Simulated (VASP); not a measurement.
# Ge (Imma) in VASP: single point with HSE06

Aim: the single point of Ge with HSE06.

Everything below comes from runs of VASP 6.6.1. Logs are shortened: lines on timing, memory, paths and dates and some standing lists are left out, and cuts for length are marked.

## 1. The cell of the first run

It takes space group Imma (No. 74, orthorhombic). Conventional cell: a = 3.982 Å, b = 4.042 Å, c = 5.674 Å, α = 90.00°, β = 90.00°, γ = 90.00°. Within 3.2 Å of Ge (site symmetry mm2) lie 4 Ge at 2.45 to 2.46 Å.

## 2. Single point, HSE06 (shear xy strain +1.5%)

Contents of POSCAR:

```
Ge
1.0
    0.0212765513      2.8368735117      2.8368735117
    2.8368735117      0.0212765513      2.8368735117
    2.8581500630      2.8581500630      0.0000000000
Ge
2
Direct
    0.0009270610      0.0009270610     -0.0009270610
    0.2490729390      0.2490729390      0.2509270610
```

Contents of INCAR.step1:

```
SYSTEM = Ge
  ALGO = Normal
  EDIFF = 1E-5
  ENCUT = 520
  GGA = PE
  ISIF = 2
  ISMEAR = -1
  KPAR = 4
  LASPH = .True.
  LREAL = .False.
  LWAVE = .True.
  NBANDS = 21
  NELM = 60
  PREC = Accurate
  SIGMA = 0.02
```

Contents of INCAR.step2:

```
SYSTEM = Ge
  ALGO = Normal
  EDIFF = 1E-6
  ENCUT = 520
  GGA = PE
  HFSCREEN = 0.2079
  ISIF = 2
  ISMEAR = -1
  ISTART = 1
  KPAR = 4
  LASPH = .True.
  LCHARG = .True.
  LHFCALC = .True.
  LREAL = .False.
  LVHAR = .True.
  LWAVE = .False.
  NBANDS = 21
  NELM = 60
  PREC = Accurate
  PRECFOCK = Normal
  SIGMA = 0.02
```

Contents of KPOINTS:

```
k-points
0
Gamma
  6 6 6
  0 0 0
```

Potentials or basis: VASP PAW PBE potentials, release 64 (Ge_d).

The run is started by

```sh
cat potpaw_PBE.64/Ge_d/POTCAR > POTCAR
cp INCAR.step1 INCAR
mpirun -np 4 vasp_std > vasp.out
cp INCAR.step2 INCAR
mpirun -np 4 vasp_std > vasp.out
```

OUTCAR:

```text
SYSTEM = Ge
   EDIFF = 1E-6
   ENCUT = 520
   GGA = PE
   HFSCREEN = 0.2079
   ISIF = 2
   ISMEAR = -1
   ISTART = 1
   LASPH = .True.
   LHFCALC = .True.
   LREAL = .False.
   NELM = 60
   PREC = Accurate
   PRECFOCK = Normal

 ion  position               nearest neighbor table
   1  0.001  0.001  0.999-   2 2.45   2 2.45   2 2.46   2 2.46
   2  0.249  0.249  0.251-   1 2.45   1 2.45   1 2.46   1 2.46

  LATTYP: Found a body centered orthorhombic cell.
 ALAT       =     3.9818554076
 B/A-ratio  =     1.0151133501
 C/A-ratio  =     1.4249003147

  Lattice vectors:

 A1 = (   2.8368735117,   0.0212765513,  -2.8368735117)
 A2 = (  -2.8368735117,  -0.0212765513,  -2.8368735117)
 A3 = (   0.0212765513,   2.8368735117,   2.8368735117)

Analysis of symmetry for initial positions (statically):
=====================================================================
 Subroutine PRICEL returns:
 Original cell was already a primitive cell.

 Routine SETGRP: Setting up the symmetry group for a
 body centered orthorhombic supercell.

 Subroutine GETGRP returns: Found  8 space group operations
 (whereof  4 operations were pure point group operations)
 out of a pool of  8 trial point group operations.

The static configuration has the point symmetry C_2v.
 The point group associated with its full space group is D_2h.

Analysis of symmetry for dynamics (positions and initial velocities):
=====================================================================
 Subroutine PRICEL returns:
 Original cell was already a primitive cell.

 Routine SETGRP: Setting up the symmetry group for a
 body centered orthorhombic supercell.

 Subroutine GETGRP returns: Found  8 space group operations
 (whereof  4 operations were pure point group operations)
 out of a pool of  8 trial point group operations.

The dynamic configuration has the point symmetry C_2v.
 The point group associated with its full space group is D_2h.

 Subroutine INISYM returns: Found  8 space group operations
 (whereof  4 operations are pure point group operations),
 and found     1 'primitive' translations

----------------------------------------------------------------------------------------

                                     Primitive cell

  volume of cell :      45.6589

  direct lattice vectors                    reciprocal lattice vectors
     0.021276551  2.836873512  2.836873512    -0.177582235  0.177582235  0.176250368
     2.836873512  0.021276551  2.836873512     0.177582235 -0.177582235  0.176250368
     2.858150063  2.858150063  0.000000000     0.174938330  0.174938330 -0.176250368

  length of vectors
     4.012001413  4.012001413  4.042034582     0.306814426  0.306814426  0.303761471

  position of ions in fractional coordinates (direct lattice)
     0.000927061  0.000927061  0.999072939
     0.249072939  0.249072939  0.250927061

  ion indices of the primitive-cell ions
   primitive index   ion index
                 1           1
                 2           2

----------------------------------------------------------------------------------------

 KPOINTS: k-points

Automatic generation of k-mesh.
 Grid dimensions read from file:
 generate k-points for:    6    6    6

 Generating k-lattice:

  Cartesian coordinates                     Fractional coordinates (reciprocal lattice)
    -0.029597039  0.029597039  0.029375061     0.166666667 -0.000000000  0.000000000
     0.029597039 -0.029597039  0.029375061    -0.000000000  0.166666667  0.000000000
     0.029156388  0.029156388 -0.029375061     0.000000000  0.000000000  0.166666667

  Length of vectors
     0.051135738  0.051135738  0.050626912

  Shift w.r.t. Gamma in fractional coordinates (k-lattice)
     0.000000000  0.000000000  0.000000000

 Subroutine IBZKPT returns following result:
 ===========================================

 Found     46 irreducible k-points:

 Following reciprocal coordinates:
            Coordinates               Weight
  0.000000  0.000000  0.000000      1.000000
  0.166667  0.000000  0.000000      4.000000
  0.333333  0.000000  0.000000      4.000000
  0.500000 -0.000000  0.000000      2.000000
  0.166667  0.166667  0.000000      2.000000
  0.333333  0.166667  0.000000      4.000000
[... 16 lines left out ...]
 -0.166667  0.333333  0.166667      4.000000
  0.500000  0.500000  0.166667      4.000000
 [... further k-points ...]
   k-points           NKPTS =     46   k-points in BZ     NKDIM =    216   number of bands    NBANDS=     21
   number of dos      NEDOS =    301   number of ions     NIONS =      2
   total plane-waves  NPLWV =  27000
   dimension x,y,z NGX =    30 NGY =   30 NGZ =   30
   dimension x,y,z NGXF=    60 NGYF=   60 NGZF=   60
   ions per type =               2
   NGX,Y,Z   is equivalent  to a cutoff of  12.43, 12.43, 12.34 a.u.
   NGXF,Y,Z  is equivalent  to a cutoff of  24.86, 24.86, 24.68 a.u.
 SYSTEM =  Ge
   PREC   = accura    normal or accurate (medium, high low for compatibility)
   ISTART =      1    job   : 0-new  1-cont  2-samecut
   ICHARG =      0    charge: 1-file 2-atom 10-const
   ISPIN  =      1    spin polarized calculation?
   LNONCOLLINEAR =      F non collinear calculations
   LSORBIT =      F    spin-orbit coupling
   LASPH  =      T    aspherical Exc in radial PAW
   ENCUT  =  520.0 eV  38.22 Ry    6.18 a.u.   7.46  7.46  7.52*2*pi/ulx,y,z
   NELM   =     60;   NELMIN=  2; NELMDL=  0     # of ELM steps
   EDIFF  = 0.1E-05   stopping-criterion for ELM
   LREAL  =      F    real-space projection
   EDIFFG = 0.1E-04   stopping-criterion for IOM
   NSW    =      0    number of steps for IOM
   IBRION =     -1    ionic relax: 0-MD 1-quasi-New 2-CG
   NFREE  =      0    steps in history (QN), initial steepest desc. (CG)
   ISIF   =      2    stress and relaxation
   ISYM   =      3    0-nonsym 1-usesym 2-fastsym
   POTIM  = 0.5000    time-step for ionic-motion
   TEBEG  =    0.0;   TEEND  =   0.0 temperature during run
   PSTRESS=    0.0 pullay stress
   NELECT =      28.0000    total number of electrons
   NUPDOWN=      -1.0000    fix difference up-down
   EMIN   =  10.00;   EMAX   =-10.00  energy-range for DOS
   EFERMI =   0.00;   METHOD = LEGACY
   ISMEAR =    -1;   SIGMA  =   0.02  broadening in eV -4-tet -1-fermi 0-gaus
   EFERMI_NEDOS =   21; number of points for ismear=-14 and -15
   IALGO  =     38    algorithm
   IMIX   =      1    mixing-type and parameters
     AMIX     =   0.40;   BMIX     =  1.00
     AMIX_MAG =   1.60;   BMIX_MAG =  1.00
  volume/ion in A,a.u.               =      22.83       154.06
  Fermi-wavevector in a.u.,A,eV,Ry     =   1.390867  2.628358 26.320630  1.934512
  Thomas-Fermi vector in A             =   2.514761
   LORBIT       =      0    0 simple, 1 ext, 2 COOP (PROOUT), +10 PAW based schemes
   GGA     = PE    functional components
   LHFCALC =     T    Hartree Fock is set to
   PRECFOCK=normal    Normal, Fast or Accurate (Low or Medium for compatibility)
   ENCUT4O =  -1.0   cutoff for four orbital integrals eV
   NKREDX  =     1    reduce k-point grid by
   NKREDY  =     1    reduce k-point grid by
   NKREDZ  =     1    reduce k-point grid by
   AEXX    =    0.2500 exact exchange contribution
   HFSCREEN=    0.2079 screening length (either q_TF or 0.3 A-1)
   HFSCREENC=   0.2079 screening length for correlation (either q_TF or 0.3 A-1)
   ENCUTFOCK=  -1.0 apply spherical cutoff to Coloumb kernel
   IVDW    =     0    specifies the selected vdW correction
   LEPSILON=     F    determine dielectric tensor
   LRPA    =     F    only Hartree local field effects (RPA)
 non-spin polarized calculation
  energy-cutoff  :      520.00
  volume of cell :       45.66
 maximum number of plane-waves:      1249
 NGX is ok and might be reduce to    30

 number of electron      28.0000013 magnetization

 Free energy of the ion-electron system (eV)
  ---------------------------------------------------
  ext. energy  EPLUGINS =         0.00000000
  ---------------------------------------------------
  free energy    TOTEN  =       -10.65047487 eV

  energy without entropy =      -10.65047486  energy(sigma->0) =      -10.65047487

 E-fermi :   4.9770     XC(G=0):  -8.1986

 val. band max:        4.6655520947   @ k =   0.0000   0.0000   0.0000
 cond. band min:       5.3013796664   @ k =   0.5000  -0.0000   0.0000
 fundamental gap:      0.6358275717
 Fermi energy:         4.9769543343

 k-point     1 :       0.0000    0.0000    0.0000
  band No.  band energies     occupation
      1     -23.3527      2.00000
      2     -23.3472      2.00000
      3     -23.3416      2.00000
      4     -23.3105      2.00000
      5     -23.3104      2.00000
      6     -23.1137      2.00000
[... 13 lines left out ...]
     20      14.9363      0.00000
     21      14.9395      0.00000

 k-point     2 :       0.1667    0.0000    0.0000
  band No.  band energies     occupation
      1     -23.3603      2.00000
      2     -23.3546      2.00000
      3     -23.3457      2.00000
      4     -23.2932      2.00000
      5     -23.2925      2.00000
      6     -23.1259      2.00000
[... 13 lines left out ...]
     20      13.6829      0.00000
     21      13.7653      0.00000

 k-point     3 :       0.3333    0.0000    0.0000
  band No.  band energies     occupation
      1     -23.3695      2.00000
      2     -23.3653      2.00000
      3     -23.3359      2.00000
      4     -23.2746      2.00000
      5     -23.2728      2.00000
      6     -23.1371      2.00000
[... 13 lines left out ...]
     20      14.3398      0.00000
     21      14.5325      0.00000
[... 457 lines left out ...]
 k-point    23 :      -0.1667    0.3333    0.1667
  band No.  band energies     occupation
      1     -23.3858      2.00000
      2     -23.3808      2.00000
      3     -23.3097      2.00000
      4     -23.2525      2.00000
      5     -23.2200      2.00000
      6     -23.2080      2.00000
[... 13 lines left out ...]
     20      15.7459      0.00000
     21      18.1494      0.00000

 k-point    24 :       0.5000    0.5000    0.1667
  band No.  band energies     occupation
      1     -23.3882      2.00000
      2     -23.3835      2.00000
      3     -23.3090      2.00000
      4     -23.2458      2.00000
      5     -23.2282      2.00000
      6     -23.1911      2.00000
[... 13 lines left out ...]
     20      17.3059      0.00000
     21      17.7911      0.00000

 [... further k-points ...]

------------------------ aborting loop because EDIFF is reached ----------------------------------------

  FORCE on cell =-STRESS in cart. coord.  units (eV):
  Direction    XX          YY          ZZ          XY          YZ          ZX
  --------------------------------------------------------------------------------------
  -------------------------------------------------------------------------------------
  Total        0.1088949      0.1088949      0.1047775     -0.2919347      0.0000000      0.0000000
  in kB        3.8211383      3.8211383      3.6766559    -10.2440287      0.0000000      0.0000000
  external PRESSURE =       3.7729775 kB  Pullay stress =       0.0000000 kB

 VOLUME and BASIS-vectors are now :
 -----------------------------------------------------------------------------
  energy-cutoff  :      520.00
  volume of cell :       45.66
      direct lattice vectors                 reciprocal lattice vectors
     0.021276551  2.836873512  2.836873512    -0.177582235  0.177582235  0.176250368
     2.836873512  0.021276551  2.836873512     0.177582235 -0.177582235  0.176250368
     2.858150063  2.858150063  0.000000000     0.174938330  0.174938330 -0.176250368

 POSITION                                       TOTAL-FORCE (eV/Angst)
 -----------------------------------------------------------------------------------
      2.85815      2.85815      0.00526         0.000000      0.000000     -0.002328
      1.42908      1.42908      1.41318        -0.000000     -0.000000      0.002328
 -----------------------------------------------------------------------------------
    total drift:                                0.000000      0.000000     -0.000000

  FREE ENERGIE OF THE ION-ELECTRON SYSTEM (eV)
  ---------------------------------------------------
  free  energy   TOTEN  =       -10.6504748661 eV

  energy  without entropy=      -10.6504748650  energy(sigma->0) =      -10.65047487
```

Run time: 64 min. Hardware: 4 MPI ranks of Intel Xeon Platinum 8124M at 3.00GHz (Skylake/Cascade Lake), shared host; peak memory 0.31 GiB.

Results:

* Free energy: -10.6505 eV
* Pressure: 0.4 GPa
* Band gap on the k mesh: 0.64 eV (least direct gap 0.72 eV)

Forces in eV/Å, atoms in the order of the input:
```
Ge   0.000  0.000 -0.002
Ge   0.000  0.000  0.002
```

Levels at points of the mesh, in eV from the valence-band top:
| k point | band 11 | band 12 | band 13 | band 14 | band 15 | band 16 | band 17 | band 18 |
| --- | --- | --- | --- | --- | --- | --- | --- | --- |
| (0.00, 0.00, 0.00) | -14.05 | -0.13 | -0.07 | 0.00 | 0.72 | 3.07 | 3.16 | 3.23 |
| (0.50, 0.00, 0.00) | -11.70 | -8.32 | -1.63 | -1.59 | 0.64 | 4.32 | 4.38 | 7.80 |
| (0.50, 0.50, 0.00) | -9.78 | -9.70 | -3.48 | -3.30 | 1.09 | 1.34 | 10.62 | 10.71 |
| (0.00, 0.00, 0.50) | -11.78 | -8.33 | -1.55 | -1.51 | 0.80 | 4.39 | 4.45 | 7.90 |
| (0.50, 0.00, 0.50) | -9.74 | -9.74 | -3.39 | -3.39 | 1.21 | 1.21 | 10.65 | 10.65 |

Caveat: the cell differs from its parent crystal (shear xy strain +1.5%); the PAW data sets were made with another functional, which shifts forces and pressure a little.
